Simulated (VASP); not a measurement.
Input of a VASP 6.6.1 run:

File INCAR:

```
SYSTEM = Sn8ClO15
ALGO = Normal
EDIFF = 1E-6
ENCUT = 520
GGA = PE
GGA_COMPAT = .False.
ISIF = 2
ISMEAR = -1
ISPIN = 2
LASPH = .True.
LCHARG = .False.
LORBIT = 11
LREAL = .False.
LWAVE = .False.
MAGMOM = 0.02 0.02 0.02 0.03 0.02 0.02 0.03 0.02 0.02 0.03 0.03 0.02 0.02 0.03 0.02 0.02 0.02 0.03 0.02 0.02 0.02 0.02 0.03 0.04
NBANDS = 126
NELM = 200
NUPDOWN = 1.0
PREC = Accurate
SIGMA = 0.01
```

The input KPOINTS:

```
k-points
0
Gamma
  1 1 1
  0 0 0
```

Contents of POSCAR:

```
Sn8ClO15
1.0
    4.8274600320      4.8274600320      0.0000000000
   -4.8274600320      4.8274600320      0.0000000000
    0.0000000000      0.0000000000      6.4759066843
Sn O Cl
8 15 1
Direct
   -0.0201284691      0.4979043743      0.2325670704
    0.4994849432     -0.0081393164      0.2509262760
   -0.0027280066     -0.0008221157      0.0018102463
    0.4853789703      0.4996343170      0.0009631995
   -0.0211405842      0.4972139006      0.7703992082
    0.4997658680     -0.0077604271      0.7524865916
   -0.0039403980      0.0027131696      0.5017042520
    0.5431224017      0.4751266270      0.5004056194
   -0.0288183584      0.8050073038      0.2482352785
    0.4823254747      0.3005531740      0.2490888953
    0.0173375278      0.1966997581      0.2507837457
    0.5314517583      0.6848028732      0.2545995302
    0.3040283721     -0.0269513590      0.0011963001
    0.7866859760      0.4683613166      0.0012964018
    0.1845121781      0.5176823528      0.0015596125
    0.6914278866      0.0140615964      0.0022368008
   -0.0272104195      0.8051337528      0.7539052012
    0.4830544932      0.3011116813      0.7521073530
    0.0159123400      0.1964512400      0.7540399903
    0.5321082485      0.6853128223      0.7489358409
    0.3037274937     -0.0083102107      0.5012269476
    0.8301064673      0.4672132917      0.5010402608
    0.6915556526      0.0212239560      0.5020820442
    0.2145195140      0.5841847989      0.5030947305
```

Potentials or basis: VASP PAW PBE potentials, release 64 (Sn_d, O, Cl).

The run is started by

```console
$ cat potpaw_PBE.64/Sn_d/POTCAR potpaw_PBE.64/O/POTCAR potpaw_PBE.64/Cl/POTCAR > POTCAR
$ mpirun -np 1 vasp_gam > vasp.out
```

Problem. Estimate the largest force.

Solution. 0.258 eV/Å.

Problem. Estimate the pressure.

Solution. 11.2 GPa.

Stress tensor (GPa, compression positive):
```
11.45  5.58 -0.05
 5.58  9.44 -0.20
-0.05 -0.20 12.57
```

Caveat: the k points lie up to 0.97 Å⁻¹ apart, too coarse for converged energies, forces and pressures; the total moment is fixed, so each spin has its own Fermi level and the state may be an excited one.

Cost: the PBE single point behind this (24 atoms in its input) needed 3.6 min of wall time on one MPI rank of Intel Xeon 8481C. The host was shared with other jobs, which can slow a run.
